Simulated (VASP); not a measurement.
# Ti (Fm-3m) in VASP: single point with PBEsol

Aim: the single point of Ti with PBEsol.

Program: VASP 6.6.1. These are calculated values, not measurements. Logs are shortened: lines on timing, memory, paths and dates and some standing lists are left out, and cuts for length are marked.

### 1 The cell of the first run

The structure is cubic, space group Fm-3m (No. 225). The conventional cell has a = 3.640 Å, b = 3.640 Å, c = 3.640 Å, α = 90.00°, β = 90.00°, γ = 90.00°. Within 3.4 Å of Ti (site symmetry m-3m) lie 12 Ti at 2.57 Å.

This isn't the form of Ti at room conditions, which is hcp.

### 2 Single point, PBEsol (12.06 Å³/atom)

INCAR

```
SYSTEM = Ti
PREC = Accurate
ENCUT = 500
EDIFF = 1E-6
ISMEAR = -1
SIGMA = 0.1
LREAL = .False.
LASPH = .True.
NELM = 120
ALGO = Normal
ISIF = 2
LWAVE = .False.
LCHARG = .False.
GGA = PS
NBANDS = 12
GGA_COMPAT = .False.
```

KPOINTS

```
Automatic mesh
0
Gamma
  18 18 18
  0 0 0
```

POSCAR

```
Ti
1.0
    0.0000000000      1.8199063498      1.8199063498
    1.8199063498      0.0000000000      1.8199063498
    1.8199063498      1.8199063498      0.0000000000
Ti
1
Direct
    0.0000000000      0.0000000000      0.0000000000
```

Potentials or basis: VASP PAW PBE potentials, release 64 (Ti_sv).

The run is started by

```sh
$ cat potpaw_PBE.64/Ti_sv/POTCAR > POTCAR
$ mpirun -np 1 vasp_std > vasp.out
```

OUTCAR:

```text
SYSTEM = Ti
   PREC = Accurate
   ENCUT = 500
   EDIFF = 1E-6
   ISMEAR = -1
   LREAL = .False.
   LASPH = .True.
   NELM = 120
   ISIF = 2
   GGA = PS

 ion  position               nearest neighbor table
   1  0.000  0.000  0.000-

  LATTYP: Found a face centered cubic cell.
 ALAT       =     3.6398126996

  Lattice vectors:

 A1 = (   0.0000000000,   1.8199063498,   1.8199063498)
 A2 = (   1.8199063498,   0.0000000000,   1.8199063498)
 A3 = (   1.8199063498,   1.8199063498,   0.0000000000)

Analysis of symmetry for initial positions (statically):
=====================================================================
 Subroutine PRICEL returns:
 Original cell was already a primitive cell.

 Routine SETGRP: Setting up the symmetry group for a
 face centered cubic supercell.

 Subroutine GETGRP returns: Found 48 space group operations
 (whereof 48 operations were pure point group operations)
 out of a pool of 48 trial point group operations.

The static configuration has the point symmetry O_h .

Analysis of symmetry for dynamics (positions and initial velocities):
=====================================================================
 Subroutine PRICEL returns:
 Original cell was already a primitive cell.

 Routine SETGRP: Setting up the symmetry group for a
 face centered cubic supercell.

 Subroutine GETGRP returns: Found 48 space group operations
 (whereof 48 operations were pure point group operations)
 out of a pool of 48 trial point group operations.

The dynamic configuration has the point symmetry O_h .

 Subroutine INISYM returns: Found 48 space group operations
 (whereof 48 operations are pure point group operations),
 and found     1 'primitive' translations

----------------------------------------------------------------------------------------

                                     Primitive cell

  volume of cell :      12.0553

  direct lattice vectors                    reciprocal lattice vectors
     0.000000000  1.819906350  1.819906350    -0.274739412  0.274739412  0.274739412
     1.819906350  0.000000000  1.819906350     0.274739412 -0.274739412  0.274739412
     1.819906350  1.819906350  0.000000000     0.274739412  0.274739412 -0.274739412

  length of vectors
     2.573736242  2.573736242  2.573736242     0.475862620  0.475862620  0.475862620

  position of ions in fractional coordinates (direct lattice)
     0.000000000  0.000000000  0.000000000
[... 81 lines left out ...]
   NFREE  =      0    steps in history (QN), initial steepest desc. (CG)
   ISIF   =      2    stress and relaxation
   ISYM   =      2    0-nonsym 1-usesym 2-fastsym
   POTIM  = 0.5000    time-step for ionic-motion
   TEBEG  =    0.0;   TEEND  =   0.0 temperature during run
   PSTRESS=    0.0 pullay stress
   NELECT =      12.0000    total number of electrons
   NUPDOWN=      -1.0000    fix difference up-down
   EMIN   =  10.00;   EMAX   =-10.00  energy-range for DOS
   EFERMI =   0.00;   METHOD = LEGACY
   ISMEAR =    -1;   SIGMA  =   0.10  broadening in eV -4-tet -1-fermi 0-gaus
   EFERMI_NEDOS =   21; number of points for ismear=-14 and -15
   IALGO  =     38    algorithm
   IMIX   =      4    mixing-type and parameters
     AMIX     =   0.40;   BMIX     =  1.00
     AMIX_MAG =   1.60;   BMIX_MAG =  1.00
  volume/ion in A,a.u.               =      12.06        81.35
  Fermi-wavevector in a.u.,A,eV,Ry     =   1.634593  3.088932 36.353313  2.671893
  Thomas-Fermi vector in A             =   2.726206
   LORBIT       =      0    0 simple, 1 ext, 2 COOP (PROOUT), +10 PAW based schemes
   GGA     = PS    functional components
   LHFCALC =     F    Hartree Fock is set to
   AEXX    =    0.0000 exact exchange contribution
   IVDW    =     0    specifies the selected vdW correction
   LEPSILON=     F    determine dielectric tensor
   LRPA    =     F    only Hartree local field effects (RPA)
 non-spin polarized calculation
  energy-cutoff  :      500.00
  volume of cell :       12.06
 maximum number of plane-waves:       331
   NGX =  9   NGY =  9   NGZ =  9

 number of electron      11.9999996 magnetization

 Free energy of the ion-electron system (eV)
  ---------------------------------------------------
  ext. energy  EPLUGINS =         0.00000000
  ---------------------------------------------------
  free energy    TOTEN  =        -7.59755973 eV

  energy without entropy =       -7.56231164  energy(sigma->0) =       -7.57993568

 E-fermi :  12.5735     XC(G=0): -13.4993

 val. band max:       12.5725691880   @ k =  -0.1667   0.2778   0.1111
 cond. band min:      12.5825215129   @ k =   0.1667   0.1111   0.0000
 fundamental gap:      0.0099523248
 Fermi energy:        12.5734950257

 k-point     1 :       0.0000    0.0000    0.0000
  band No.  band energies     occupation
      1     -43.5688      2.00000
      2     -18.7112      2.00000
      3     -18.7112      2.00000
      4     -18.7112      2.00000
      5       5.9130      2.00000
      6      13.5361      0.00013
      7      13.5361      0.00013
      8      13.5361      0.00013
      9      16.1818      0.00000
     10      16.1818      0.00000
     11      29.8674      0.00000
     12      36.2482      0.00000
[... 331 lines left out ...]
 k-point    24 :      -0.2222    0.0556    0.0000
  band No.  band energies     occupation
      1     -43.3262      2.00000
      2     -19.7280      2.00000
      3     -18.8965      2.00000
      4     -18.8052      2.00000
      5       8.2020      2.00000
      6      12.4712      1.47121
      7      13.8931      0.00000
      8      14.0314      0.00000
      9      15.8115      0.00000
     10      16.6449      0.00000
     11      29.9125      0.00000
     12      31.7627      0.00000

 [... further k-points ...]

------------------------ aborting loop because EDIFF is reached ----------------------------------------

  FORCE on cell =-STRESS in cart. coord.  units (eV):
  Direction    XX          YY          ZZ          XY          YZ          ZX
  --------------------------------------------------------------------------------------
  -------------------------------------------------------------------------------------
  Total        4.6497200      4.6497200      4.6497200     -0.0000000     -0.0000000     -0.0000000
  in kB      617.9598573    617.9598573    617.9598573     -0.0000000     -0.0000000     -0.0000000
  external PRESSURE =     617.9598573 kB  Pullay stress =       0.0000000 kB

 VOLUME and BASIS-vectors are now :
 -----------------------------------------------------------------------------
  energy-cutoff  :      500.00
  volume of cell :       12.06
      direct lattice vectors                 reciprocal lattice vectors
     0.000000000  1.819906350  1.819906350    -0.274739412  0.274739412  0.274739412
     1.819906350  0.000000000  1.819906350     0.274739412 -0.274739412  0.274739412
     1.819906350  1.819906350  0.000000000     0.274739412  0.274739412 -0.274739412

 POSITION                                       TOTAL-FORCE (eV/Angst)
 -----------------------------------------------------------------------------------
      0.00000      0.00000      0.00000         0.000000      0.000000      0.000000
 -----------------------------------------------------------------------------------
    total drift:                                0.000000      0.000000      0.000000

  FREE ENERGIE OF THE ION-ELECTRON SYSTEM (eV)
  ---------------------------------------------------
  free  energy   TOTEN  =        -7.5975597264 eV

  energy  without entropy=       -7.5623116428  energy(sigma->0) =       -7.57993568
```

It took 24 s on 1 thread of Intel Xeon (Emerald Rapids), shared host; peak memory 0.14 GiB.

Results:

```
Free energy            : -7.5976 eV
Pressure               : 61.8 GPa
Band gap on the k mesh : zero (bands 6 and 7 overlap by 1.75 eV)
```

Levels at points of the mesh, in eV from the Fermi level:
```
           k point  band 3  band 4  band 5  band 6  band 7  band 8  band 9  band 10
(0.00, 0.00, 0.00)  -31.28  -31.28   -6.66    0.96    0.96    0.96    3.61     3.61
(0.50, 0.00, 0.00)  -31.53  -31.53   -3.58    0.72    0.72    2.20    5.40     5.40
(0.50, 0.50, 0.00)  -31.98  -31.98   -4.22   -3.08    5.31    5.38    5.89     5.89
```

Caveat: the cell stands under pressure; the PAW data sets were made with another functional, which shifts forces and pressure a little.
